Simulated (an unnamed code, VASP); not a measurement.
Te2Mo in VASP and in the unnamed code

```xyz
3
Lattice="3.5030 0.0000 0.0000 -1.7515 3.0337 0.0000 0.0000 0.0000 21.6342" Properties=species:S:1:pos:R:3 pbc="T T T"
Te    1.7515    1.0112    9.0000
Te    1.7515    1.0112   12.6342
Mo    0.0000    2.0225   10.8172
```

Alike in both runs: task single point; functional PBE; dispersion D3(BJ); k mesh 27 × 27 × 1; occupations gaussian, width 0.05 eV; no spin polarisation.

|  | VASP | unnamed code |
| --- | --- | --- |
| version | VASP 6.6.1 | unnamed code |
| potentials or method | VASP PAW PBE potentials, release 64 (Te, Mo_sv) | scalar-relativistic, plane waves, PAW |
| plane-wave cutoff (eV) | 400 | 420 |
| valence electrons in the cell | 26 | 46 |

|  | VASP | unnamed code | unnamed code less VASP |
| --- | --- | --- | --- |
| gap on the k mesh at the Fermi level (eV) | 1.19 | 1.19 | +0.001 |
| rms of the force components (eV/Å) | 0.008 | 0.002 | -0.0065 |

VASP's potentials hold 26 valence electrons a cell and the unnamed code's 46, so a difference there can come from the potentials and not from the codes. The unnamed code's warnings: xc potential rough in thin density.

Spin-orbit coupling is off throughout.

Time and hardware:

|  | VASP | unnamed code |
| --- | --- | --- |
| wall time | not given | 36 s |
| run on | 1 core | 1 thread |
| processor | Intel Xeon 8259CL | Intel Xeon 6975P-C (Granite Rapids) |
| launch command | `mpirun -np 1 vasp_std > vasp.out` | `dft run input.yaml --threads 1 --pin off --max-ram 2211MiB --backend cpu --events-out ev --progress --plain --runs-dir out` |

Each run was timed once on a shared host, so it is rough. A run may also have computed things that aren't shown. The unnamed code was a development build.
